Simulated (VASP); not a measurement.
# HfTe2H in VASP: further runs

The runs below take HfTe2H through single point, with PBE+D3(BJ).

All numbers are computed with VASP 6.6.1; they aren't measurements. Logs are shortened: lines on timing, memory, paths and dates and some standing lists are left out, and cuts for length are marked.

**1. The cell of the first run**

The cell holds a slab with vacuum, 4 atoms: a = 3.866 Å, b = 3.866 Å, c = 20.709 Å, α = 90.00°, β = 90.00°, γ = 120.00°.

**2. Single point, PBE+D3(BJ), collinear spin, ferromagnetic start**

INCAR

```
SYSTEM = HfTe2H
PREC     = Accurate       ! precision mode
ENCUT    = 400            ! plane-wave cutoff, eV
EDIFF    = 1E-6           ! SCF threshold, eV
ISMEAR   = 0              ! smearing method
SIGMA    = 0.05           ! smearing width, eV
LREAL    = .False.        ! projectors in reciprocal space
LASPH    = .True.         ! aspherical terms in the spheres
NELM     = 200            ! most SCF steps
ALGO     = Normal         ! electronic algorithm
ISIF     = 2              ! what is computed and relaxed
LWAVE    = .False.        ! write WAVECAR
LCHARG   = .False.        ! write CHGCAR
ISPIN    = 2              ! spin polarisation
MAGMOM   = 0 0 0 1        ! initial moments
LORBIT   = 11             ! projections on sites
LMAXMIX  = 4              ! l up to which the mixer works
LDIPOL   = .True.       
IDIPOL   = 3            
DIPOL    = 0.5 0.5 0.332
GGA      = PE             ! functional
IVDW     = 12             ! dispersion correction
NBANDS   = 24             ! bands
GGA_COMPAT= .False.      
NELMDL   = -8
```

KPOINTS

```
regular mesh
0
Gamma
  9 9 1
  0 0 0
```

POSCAR

```
HfTe2H
1.0
    3.8655174098      0.0000000000      0.0000000000
   -1.9327587049      3.3476362757      0.0000000000
    0.0000000000      0.0000000000     20.7091257610
Hf Te H
1 2 1
Direct
    0.0000000000      0.0000000000      0.2827044921
    0.3333333333      0.6666666667      0.3722574217
    0.3333333333      0.6666666667      0.1931515626
    0.3333333333      0.6666666667      0.4784907811
```

Potentials or basis: VASP PAW PBE potentials, release 64 (Hf_pv, Te, H).

Command:

```bash
$ cat potpaw_PBE.64/Hf_pv/POTCAR potpaw_PBE.64/Te/POTCAR potpaw_PBE.64/H/POTCAR > POTCAR
$ mpirun -np 1 vasp_std > vasp.out
```

OUTCAR:

```text
SYSTEM = HfTe2H
   PREC = Accurate
   ENCUT = 400
   EDIFF = 1E-6
   ISMEAR = 0
   LREAL = .False.
   LASPH = .True.
   NELM = 200
   ISIF = 2
   ISPIN = 2
   LORBIT = 11
   GGA = PE
   IVDW = 12
   NELMDL = -8
 IVDW          = 12

 ion  position               nearest neighbor table
   1  0.000  0.000  0.283-   3 2.90   3 2.90   3 2.90   2 2.90   2 2.90   2 2.90
   2  0.333  0.667  0.372-   4 2.20   1 2.90   1 2.90   1 2.90
   3  0.333  0.667  0.193-   1 2.90   1 2.90   1 2.90
   4  0.333  0.667  0.478-   2 2.20

  LATTYP: Found a hexagonal cell.
 ALAT       =     3.8655174098
 C/A-ratio  =     5.3574007217

  Lattice vectors:

 A1 = (   3.8655174098,   0.0000000000,   0.0000000000)
 A2 = (  -1.9327587049,   3.3476362757,   0.0000000000)
 A3 = (   0.0000000000,   0.0000000000,  20.7091257610)

Analysis of symmetry for initial positions (statically):
=====================================================================
 Subroutine PRICEL returns:
 Original cell was already a primitive cell.

 Routine SETGRP: Setting up the symmetry group for a
 hexagonal supercell.

 Subroutine GETGRP returns: Found  6 space group operations
 (whereof  6 operations were pure point group operations)
 out of a pool of 24 trial point group operations.

The static configuration has the point symmetry C_3v.

Analysis of symmetry for dynamics (positions and initial velocities):
=====================================================================
 Subroutine PRICEL returns:
 Original cell was already a primitive cell.

 Routine SETGRP: Setting up the symmetry group for a
 hexagonal supercell.

 Subroutine GETGRP returns: Found  6 space group operations
 (whereof  6 operations were pure point group operations)
 out of a pool of 24 trial point group operations.

The dynamic configuration has the point symmetry C_3v.

Analysis of structural, dynamic, and magnetic symmetry:
=====================================================================
 Subroutine PRICEL returns:
 Original cell was already a primitive cell.

 Routine SETGRP: Setting up the symmetry group for a
 hexagonal supercell.

 Subroutine GETGRP returns: Found  6 space group operations
 (whereof  6 operations were pure point group operations)
 out of a pool of 24 trial point group operations.

The overall configuration has the point symmetry C_3v.

 Subroutine INISYM returns: Found  6 space group operations
 (whereof  6 operations are pure point group operations),
 and found     1 'primitive' translations

[... 119 lines left out ...]
  volume of cell :      267.98
 maximum number of plane-waves:      4915
 NGX is ok and might be reduce to    28
   NGX = 13   NGY = 13   NGZ = 67

 dipolmoment           0.000000      0.000000      0.000008 electrons x Angstroem

 number of electron      22.9999998 magnetization       0.6462345

 dipolmoment           0.000000      0.000000     -0.011701 electrons x Angstroem

 Free energy of the ion-electron system (eV)
  ---------------------------------------------------
  ext. energy  EPLUGINS =         0.00000000
  ---------------------------------------------------
  free energy    TOTEN  =       -19.82213397 eV

  energy without entropy =      -19.82042852  energy(sigma->0) =      -19.82128124

 E-fermi :  -1.0944     XC(G=0):  -4.0181

 val. band max:       -1.1433689195   @ k =   0.2222   0.2222   0.0000
 cond. band min:      -1.0570190387   @ k =   0.1111   0.0000   0.0000
 fundamental gap:      0.0863498808
 Fermi energy:        -1.0943736612

 spin component 1

 k-point     1 :       0.0000    0.0000    0.0000
  band No.  band energies     occupation
      1     -32.4838      1.00000
      2     -32.4838      1.00000
      3     -32.4376      1.00000
      4     -13.6065      1.00000
      5     -12.4161      1.00000
      6      -6.7428      1.00000
[... 301 lines left out ...]
     22       6.7131      0.00000
     23       6.7906      0.00000
 Fermi energy:        -1.0943736612

 spin component 2

 k-point     1 :       0.0000    0.0000    0.0000
  band No.  band energies     occupation
      1     -32.3860      1.00000
      2     -32.3860      1.00000
      3     -32.3289      1.00000
      4     -13.5543      1.00000
      5     -12.3568      1.00000
      6      -6.5328      1.00000
[... 301 lines left out ...]
     22       6.8878      0.00000
     23       6.9231      0.00000
 [bands above 23 left out]

------------------------ aborting loop because EDIFF is reached ----------------------------------------

 vacuum level on the upper side and lower side of the slab       (xc-potential included)        -0.080         0.078

 Edisp (eV)   -0.98508

 E8    (eV) :    -0.4850

  FORCE on cell =-STRESS in cart. coord.  units (eV):
  Direction    XX          YY          ZZ          XY          YZ          ZX
  --------------------------------------------------------------------------------------
  -------------------------------------------------------------------------------------
  Total      -0.07525    -0.07525    -6.01769     0.00000     0.00000     0.00000
  in kB      -0.44986    -0.44986   -35.97764     0.00000     0.00000     0.00000
  external pressure =      -12.29 kB  Pullay stress =        0.00 kB

 VOLUME and BASIS-vectors are now :
 -----------------------------------------------------------------------------
  energy-cutoff  :      400.00
  volume of cell :      267.98
      direct lattice vectors                 reciprocal lattice vectors
     3.865517410  0.000000000  0.000000000     0.258697580  0.149359118  0.000000000
    -1.932758705  3.347636276  0.000000000     0.000000000  0.298718235  0.000000000
     0.000000000  0.000000000 20.709125761     0.000000000  0.000000000  0.048287891

 POSITION                                       TOTAL-FORCE (eV/Angst)
 -----------------------------------------------------------------------------------
      0.00000      0.00000      5.85456         0.000000     -0.000000      0.400131
     -0.00000      2.23176      7.70913         0.000000     -0.000000      0.924797
     -0.00000      2.23176      4.00000        -0.000000      0.000000      0.388137
     -0.00000      2.23176      9.90913        -0.000000     -0.000000     -1.713065
 -----------------------------------------------------------------------------------
    total drift:                                0.000000     -0.000000      0.000024

  FREE ENERGIE OF THE ION-ELECTRON SYSTEM (eV)
  ---------------------------------------------------
  free  energy   TOTEN  =       -20.8072137326 eV

  energy  without entropy=      -20.8055082833  energy(sigma->0) =      -20.80636101

 vacuum level on the upper side and lower side of the slab         3.494         3.658

 total charge

# of ion       s       p       d       tot
------------------------------------------
    1        0.285   6.349   1.537   8.171
    2        1.360   1.984   0.047   3.390
    3        1.375   2.020   0.035   3.431
    4        0.399   0.003   0.000   0.402
--------------------------------------------------
tot          3.419  10.356   1.620  15.395

 magnetization (x)

# of ion       s       p       d       tot
------------------------------------------
    1        0.004   0.016   0.162   0.182
    2        0.007   0.002   0.006   0.015
    3        0.001   0.054   0.003   0.058
    4        0.082  -0.000   0.000   0.082
--------------------------------------------------
tot          0.093   0.073   0.171   0.336
```

stdout:

```text
POSCAR found type information on POSCAR HfTeH
 POSCAR found :  3 types and       4 ions
 scaLAPACK will be used
 LDA part: xc-table for (Slater+PW92), standard interpolation
 POSCAR, INCAR and KPOINTS ok, starting setup
 FFT: planning ... GRIDC
 FFT: planning ... GRID_SOFT
 FFT: planning ... GRID
 WAVECAR not read
 entering main loop
```

Wall time 5 min (1 thread of Intel Xeon 6975P-C, shared host); peak memory 0.45 GiB.

Results:

```
Free energy                                           : -20.8072 eV
Largest force                                         : 1.713 eV/Å
Net moment                                            : 0.65 μB per cell
Site moments                                          : Hf +0.18; Te +0.01, +0.06; H +0.08 μB
Valence electrons inside the program's atomic spheres : Hf 8.17; Te 3.39, 3.43; H 0.40
Dispersion energy per atom                            : -0.246 eV
```

Forces in eV/Å, atoms in the order of the input:
```
Hf   0.000  0.000  0.400
Te   0.000  0.000  0.925
Te   0.000  0.000  0.388
H    0.000  0.000 -1.713
```

Levels at points of the mesh, in eV from the Fermi level:
Spin up:
```tsv
k point	band 8	band 9	band 10	band 11	band 12	band 13	band 14	band 15	band 16	band 17
(0.00, 0.00, 0.00)	-1.63	-1.63	-0.66	-0.66	-0.43	1.24	2.63	2.63	2.89	2.89
```
Spin down:
```
           k point  band 8  band 9  band 10  band 11  band 12  band 13  band 14  band 15
(0.00, 0.00, 0.00)   -1.52   -1.52    -0.60    -0.60    -0.07     1.52     2.71     2.71
```

Caveat: spin-orbit coupling is left out, which moves the levels of the heavy elements.

(Part 1 of 2 ends here.)
